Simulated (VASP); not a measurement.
Ca, 2 atoms in the cell. The structure is hexagonal, space group P6_3/mmc (No. 194). Conventional cell: a = 3.866 Å, b = 3.866 Å, c = 6.490 Å, α = 90.00°, β = 90.00°, γ = 120.00°. Within 5.1 Å of Ca (site symmetry -6m2) lie 12 Ca at 3.87 to 3.94 Å. This isn't the form of Ca at room conditions, which is fcc.

```yaml
Program: VASP 6.6.1
Task: single point
Functional: HSE06
Potentials_or_basis: VASP PAW PBE potentials, release 64 (Ca_sv)
Cutoff: 400 eV
k_mesh: 6 × 6 × 4
Occupations: gaussian, width 0.05 eV
Spin: no spin polarisation
Dipole_correction: no
Grid_for_exact_exchange_PRECFOCK: Normal
Further_INCAR_settings: ALGO = Normal; EDIFF = 1e-06; NBANDS = 17
Share_of_exact_exchange: 0.25
Screening_parameter: 0.2079 1/Å
```

Potentials or basis: VASP PAW PBE potentials, release 64 (Ca_sv).

Launch:

```bash
$ cat potpaw_PBE.64/Ca_sv/POTCAR > POTCAR
$ cp INCAR.step1 INCAR
$ mpirun -np 1 vasp_std > vasp.out
$ cp INCAR.step2 INCAR
$ mpirun -np 1 vasp_std > vasp.out
```

Hardware: 1 thread of Intel Xeon 8259CL, with other jobs on the host.

Estimate the wall time of this run.

It took 84 min on 1 thread of Intel Xeon 8259CL, with other jobs on the host, peak memory 0.3 GiB. Counts: k points 21.
